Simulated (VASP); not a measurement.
# NaV2F5 (P1) in VASP: single point with PBE

Aim: the single point of NaV2F5 with PBE.

All numbers are computed with VASP 6.6.1; they aren't measurements. Logs are shortened: lines on timing, memory, paths and dates and some standing lists are left out, and cuts for length are marked.

**1. The cell of the first run**

The typed cell holds 16 atoms: a = 12.217 Å, b = 3.781 Å, c = 4.914 Å, α = 87.55°, β = 92.75°, γ = 91.46°.

**2. Single point, PBE**

Input file INCAR:

```
PREC     = Accurate       # precision mode
ENCUT    = 520            # plane-wave cutoff, eV
EDIFF    = 1E-6           # SCF threshold, eV
ISMEAR   = -1             # smearing method
SIGMA    = 0.1            # smearing width, eV
LREAL    = Auto         
LASPH    = True           # aspherical terms in the spheres
NELM     = 100            # most SCF steps
ALGO     = Normal         # electronic algorithm
ISIF     = 2              # what is computed and relaxed
LWAVE    = False          # write WAVECAR
LCHARG   = False          # write CHGCAR
GGA      = PE             # functional
NBANDS   = 82             # bands
```

Input file KPOINTS:

```
Automatic mesh
0
Gamma
  2 5 4
```

Input file POSCAR:

```
NaV2F5
1.0
   12.2130010000     -0.1505220000     -0.2869060000
   -0.0481620000      3.7799350000      0.0803370000
   -0.1189650000      0.1041100000      4.9119090000
F Na V
10 2 4
Direct
    0.2603130000      0.2603950000      0.9984640000
    0.7524970000      0.7195540000      0.0053530000
    0.9378350000      0.2699240000      0.0170010000
    0.5637860000      0.2524790000      0.0104390000
    0.4254030000      0.7266100000      0.9565100000
    0.0715910000      0.7475590000      0.9559780000
    0.1207820000      0.2684530000      0.4685850000
    0.3779220000      0.2399520000      0.4628040000
    0.6051660000      0.7731540000      0.5418280000
    0.8865310000      0.7204870000      0.5658950000
    0.7611400000      0.2220170000      0.3822450000
    0.2511170000      0.7597040000      0.6336160000
    0.0950470000      0.2342920000      0.1212640000
    0.4031620000      0.2656440000      0.1496030000
    0.5987700000      0.7783770000      0.8679240000
    0.9260780000      0.7490180000      0.9344440000
```

Potentials or basis: VASP PAW PBE potentials, release 64 (F, Na_pv, V_sv).

Started as:

```
$ cat potpaw_PBE.64/F/POTCAR potpaw_PBE.64/Na_pv/POTCAR potpaw_PBE.64/V_sv/POTCAR > POTCAR
$ mpirun -np 1 vasp_std > vasp.out
```

OUTCAR:

```text
PREC = Accurate
   ENCUT = 520
   EDIFF = 1E-6
   ISMEAR = -1
   LREAL = Auto
   LASPH = True
   NELM = 100
   ISIF = 2
   GGA = PE

 ion  position               nearest neighbor table
   1  0.260  0.260  0.998-  14 1.86  13 2.13
   2  0.752  0.720  0.005-  15 1.98  16 2.16
   3  0.938  0.270  0.017-  16 1.85  13 1.97  16 2.03
   4  0.564  0.252  0.010-  15 2.02  14 2.11  15 2.12
   5  0.425  0.727  0.957-  14 1.97  15 2.18  14 2.31
   6  0.072  0.748  0.956-  16 1.78  13 2.05  13 2.09
   7  0.121  0.268  0.469-  13 1.73
   8  0.378  0.240  0.463-  14 1.58
   9  0.605  0.773  0.542-  15 1.61
  10  0.887  0.720  0.566-  16 1.86
  11  0.761  0.222  0.382-
  12  0.251  0.760  0.634-
  13  0.095  0.234  0.121-   7 1.73   3 1.97   6 2.05   6 2.09   1 2.13  16 2.87
  14  0.403  0.266  0.150-   8 1.58   1 1.86   5 1.97   4 2.11   5 2.31
  15  0.599  0.778  0.868-   9 1.61   2 1.98   4 2.02   4 2.12   5 2.18
  16  0.926  0.749  0.934-   6 1.78   3 1.85  10 1.86   3 2.03   2 2.16  13 2.87

  LATTYP: Found a triclinic cell.
 ALAT       =     4.9144523182
 B/A-ratio  =     2.4859937591
 C/A-ratio  =     0.7693828585
 COS(alpha) =     0.0255486746
 COS(beta)  =     0.0427223177
 COS(gamma) =     0.0479310967

  Lattice vectors:

 A1 = (   0.1189650000,  -0.1041100000,  -4.9119090000)
 A2 = (  12.2130010000,  -0.1505220000,  -0.2869060000)
 A3 = (   0.0481620000,  -3.7799350000,  -0.0803370000)

Analysis of symmetry for initial positions (statically):
=====================================================================
 Subroutine PRICEL returns:
 Original cell was already a primitive cell.

 Routine SETGRP: Setting up the symmetry group for a
 triclinic supercell.

 Subroutine GETGRP returns: Found  1 space group operations
 (whereof  1 operations were pure point group operations)
 out of a pool of  2 trial point group operations.

The static configuration has the point symmetry C_1 .

Analysis of symmetry for dynamics (positions and initial velocities):
=====================================================================
 Subroutine PRICEL returns:
 Original cell was already a primitive cell.

 Routine SETGRP: Setting up the symmetry group for a
 triclinic supercell.

[... 129 lines left out ...]
   EDIFF  = 0.1E-05   stopping-criterion for ELM
   LREAL  =      T    real-space projection
   EDIFFG = 0.1E-04   stopping-criterion for IOM
   NSW    =      0    number of steps for IOM
   IBRION =     -1    ionic relax: 0-MD 1-quasi-New 2-CG
   NFREE  =      0    steps in history (QN), initial steepest desc. (CG)
   ISIF   =      2    stress and relaxation
   ISYM   =      2    0-nonsym 1-usesym 2-fastsym
   POTIM  = 0.5000    time-step for ionic-motion
   TEBEG  =    0.0;   TEEND  =   0.0 temperature during run
   PSTRESS=    0.0 pullay stress
   NELECT =     136.0000    total number of electrons
   NUPDOWN=      -1.0000    fix difference up-down
   EMIN   =  10.00;   EMAX   =-10.00  energy-range for DOS
   EFERMI =   0.00;   METHOD = LEGACY
   ISMEAR =    -1;   SIGMA  =   0.10  broadening in eV -4-tet -1-fermi 0-gaus
   EFERMI_NEDOS =   21; number of points for ismear=-14 and -15
   IALGO  =     38    algorithm
   IMIX   =      4    mixing-type and parameters
     AMIX     =   0.40;   BMIX     =  1.00
     AMIX_MAG =   1.60;   BMIX_MAG =  1.00
  volume/ion in A,a.u.               =      14.16        95.53
  Fermi-wavevector in a.u.,A,eV,Ry     =   1.381139  2.609974 25.953721  1.907545
  Thomas-Fermi vector in A             =   2.505951
   LORBIT       =      0    0 simple, 1 ext, 2 COOP (PROOUT), +10 PAW based schemes
   GGA     = PE    functional components
   LHFCALC =     F    Hartree Fock is set to
   AEXX    =    0.0000 exact exchange contribution
   IVDW    =     0    specifies the selected vdW correction
   LEPSILON=     F    determine dielectric tensor
   LRPA    =     F    only Hartree local field effects (RPA)
 non-spin polarized calculation
  energy-cutoff  :      520.00
  volume of cell :      226.49
 maximum number of plane-waves:      6123
 NGX is ok and might be reduce to    96
   NGX = 45   NGY = 15   NGZ = 19

 number of electron     136.0000034 magnetization

 Free energy of the ion-electron system (eV)
  ---------------------------------------------------
  ext. energy  EPLUGINS =         0.00000000
  ---------------------------------------------------
  free energy    TOTEN  =       -84.38740240 eV

  energy without entropy =      -83.47745589  energy(sigma->0) =      -83.93242914

 E-fermi :   5.0391     XC(G=0):  -9.2407

 val. band max:        5.0380509237   @ k =   0.5000   0.4000   0.0000
 cond. band min:       5.0407748116   @ k =   0.0000   0.4000   0.0000
 fundamental gap:      0.0027238878
 Fermi energy:         5.0390635720

 k-point     1 :       0.0000    0.0000    0.0000
  band No.  band energies     occupation
      1     -60.5434      2.00000
      2     -60.4372      2.00000
      3     -60.2102      2.00000
      4     -60.1770      2.00000
      5     -35.6920      2.00000
      6     -35.3986      2.00000
[... 1815 lines left out ...]
     79       6.3291      0.00000
     80       6.4298      0.00000
 [bands above 80 left out]

------------------------ aborting loop because EDIFF is reached ----------------------------------------

  FORCE on cell =-STRESS in cart. coord.  units (eV):
  Direction    XX          YY          ZZ          XY          YZ          ZX
  --------------------------------------------------------------------------------------
  -------------------------------------------------------------------------------------
  Total       13.1774202      9.5217912     38.8875621     -2.4478662     -1.2551859     -0.3378108
  in kB       93.2158283     67.3562533    275.0869480    -17.3159744     -8.8790667     -2.3896416
  external PRESSURE =     145.2196765 kB  Pullay stress =       0.0000000 kB

 VOLUME and BASIS-vectors are now :
 -----------------------------------------------------------------------------
  energy-cutoff  :      520.00
  volume of cell :      226.49
      direct lattice vectors                 reciprocal lattice vectors
    12.213001000 -0.150522000 -0.286906000     0.081938431  0.001002291  0.001963281
    -0.048162000  3.779935000  0.080337000     0.003132486  0.264712361 -0.005534823
    -0.118965000  0.104110000  4.911909000     0.004734813 -0.004270974  0.203792034

 POSITION                                       TOTAL-FORCE (eV/Angst)
 -----------------------------------------------------------------------------------
      3.04788      1.04904      4.85060        -1.814519     -0.073465     -1.005295
      9.15495      2.60716     -0.13180         0.599694     -0.044922      0.439763
     11.43876      0.88090     -0.16388        -1.457661     -1.377428     -0.100963
      6.87212      0.87058     -0.09019         0.112298      0.117228      0.323003
      5.04666      2.78209      4.63461         0.042497      0.684708     -1.173242
      0.72461      2.91448      4.73519         4.762080     -0.405296     -0.780396
[... 8 lines left out ...]
      7.17204      2.94245      4.15391        -1.087946      0.126739      8.044735
     11.16295      2.78913      4.38438        -3.605595      2.476768      1.415074
 -----------------------------------------------------------------------------------
    total drift:                                0.002080     -0.009317      0.021141

  FREE ENERGIE OF THE ION-ELECTRON SYSTEM (eV)
  ---------------------------------------------------
  free  energy   TOTEN  =       -84.3874023965 eV

  energy  without entropy=      -83.4774558857  energy(sigma->0) =      -83.93242914
```

OSZICAR:

```text
N       E                     dE             d eps       ncg     rms          rms(c)
[... 19 lines left out ...]
DAV:  20    -0.843942769411E+02    0.12700E-01   -0.16504E-01  4880   0.763E-01    0.182E+00
DAV:  21    -0.843877812839E+02    0.64957E-02   -0.41502E-02  4648   0.414E-01    0.467E-01
DAV:  22    -0.843875750292E+02    0.20625E-03   -0.61250E-03  4558   0.194E-01    0.305E-01
DAV:  23    -0.843875381652E+02    0.36864E-04   -0.33344E-03  4766   0.128E-01    0.250E-01
DAV:  24    -0.843874102655E+02    0.12790E-03   -0.56057E-04  4240   0.556E-02    0.852E-02
DAV:  25    -0.843874074609E+02    0.28046E-05   -0.45645E-05  4348   0.285E-02    0.567E-02
DAV:  26    -0.843874022857E+02    0.51752E-05   -0.38493E-05  3464   0.154E-02    0.219E-02
DAV:  27    -0.843874023965E+02   -0.11077E-06   -0.93394E-06  2972   0.105E-02
   1 F= -.84387402E+02 E0= -.83932429E+02  d E =-.909947E+00
```

stdout:

```text
POSCAR found type information on POSCAR F NaV
 POSCAR found :  3 types and      16 ions
 scaLAPACK will be used
 LDA part: xc-table for (Slater+PW92), standard interpolation
 POSCAR, INCAR and KPOINTS ok, starting setup
 FFT: planning ... GRIDC
 FFT: planning ... GRID_SOFT
 FFT: planning ... GRID
 WAVECAR not read
 entering main loop
```

Wall time 11 min (1 thread of Intel Xeon 6975P-C (Granite Rapids), shared host); peak memory 0.44 GiB.

Results:

| Property | Result |
| --- | --- |
| Free energy | -84.3874 eV |
| Pressure | 14.5 GPa |
| Largest force | 9.791 eV/Å |
| Band gap on the k mesh | zero (bands 68 and 69 overlap by 0.06 eV) |

Forces on the atoms (eV/Å):
```
F   -1.815 -0.073 -1.005
F    0.600 -0.045  0.440
F   -1.458 -1.377 -0.101
F    0.112  0.117  0.323
F    0.042  0.685 -1.173
F    4.762 -0.405 -0.780
F    0.968  0.411  4.074
F   -2.095 -0.546  9.548
F    0.666 -0.289 -8.382
F   -0.774 -0.005 -1.418
Na   0.270  0.028 -0.076
Na  -0.080 -0.039  0.166
V   -0.258 -1.070 -3.234
V    3.752  0.007 -7.841
V   -1.088  0.127  8.045
V   -3.606  2.477  1.415
```

Stress tensor (GPa, compression positive):
```
 9.32 -1.73 -0.24
-1.73  6.74 -0.89
-0.24 -0.89 27.51
```

Levels at points of the mesh, in eV from the Fermi level:
```
           k point  band 64  band 65  band 66  band 67  band 68  band 69  band 70  band 71  band 72  band 73
(0.00, 0.00, 0.00)    -0.89    -0.28    -0.21    -0.16    -0.11     0.00     0.03     0.11     0.32     0.35
(0.50, 0.00, 0.00)    -0.74    -0.59    -0.30    -0.17    -0.06     0.02     0.04     0.12     0.33     0.33
(0.00, 0.00, 0.50)    -0.24    -0.19    -0.16    -0.10     0.06     0.12     0.18     0.24     0.35     0.45
(0.50, 0.00, 0.50)    -0.29    -0.15    -0.13    -0.09     0.03     0.11     0.17     0.22     0.36     0.46
```

Caveat: the stress differs along the axes, from 7 to 28 GPa; the run has no spin polarisation; semilocal functionals often make such compounds metallic where correlation or magnetic order opens a gap, which also shifts bond lengths; forces of over 1 eV/Å act on the atoms, so gaps and moduli don't describe the material at rest.
